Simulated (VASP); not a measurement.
Runs of VASP 6.6.1 on Fe. The structure is that of space group Im-3m (No. 229), or close to it. The cells are those of the table. 

| task | level | potentials or basis | cell | cutoff (eV) | k mesh for the DOS | occupations for the DOS | gap on the mesh (eV) | pressure (GPa) | moment (μB) |
| --- | --- | --- | --- | --- | --- | --- | --- | --- | --- |
| single point | LDA | VASP PAW LDA potentials, release 64 (Fe) | a = 2.383 Å, angles 109.5°, 1 atom | 520 | - | - | none | -1.0 | 1.97 |
| single point | LDA | VASP PAW LDA potentials, release 64 (Fe) | a = 2.383 Å, angles 109.5°, 1 atom | 520 | 32 × 32 × 32 | tetrahedron | - | - | 1.97 |
| single point | LDA | VASP PAW LDA potentials, release 64 (Fe) | a = 2.342 Å, angles 109.5°, 1 atom | 520 | - | - | none | 13.1 | 1.86 |
| single point | LDA | VASP PAW LDA potentials, release 64 (Fe) | a = 2.257 Å, angles 109.5°, 1 atom | 520 | - | - | none | 56.8 | (a) |
| single point | r2SCAN+D3(BJ) | VASP PAW PBE potentials, release 64 (Fe) | a = 2.383 Å, angles 109.5°, 1 atom | 520 | - | - | none | 22.7 | 2.43 |
| relaxation of cell and atoms | LDA | VASP PAW LDA potentials, release 64 (Fe) | relaxed from a = 2.381 Å, angles 109.5°, 1 atom | 600 | - | - | none | 0.0 | (b) |

Alike in all rows: spin collinear, ferromagnetic start; k mesh 21 × 21 × 21; smearing fermi-dirac 0.05 eV.

Task: Estimate the missing entries.

Result: (a) 1.59; (b) 1.96.

Caveats: the cell stands under pressure (at least some runs); the PAW data sets were made with another functional, which shifts forces and pressure a little (at least some runs).

A gap of «none» marks levels without a gap at the run's occupations.

Run times: 6 timed runs behind this took 38 s to 3 min of wall time each (median 50 s), on one MPI rank of AMD EPYC 9R45 (Zen 5). For example: LDA single point (3 runs), 38 to 42 s each; LDA cell relaxation, 58 s; r2SCAN+D3(BJ) single point, 3 min. Launch command: `mpirun -np 1 vasp_std > vasp.out`. Each time covers all that its run computed. The hosts were shared with other jobs.
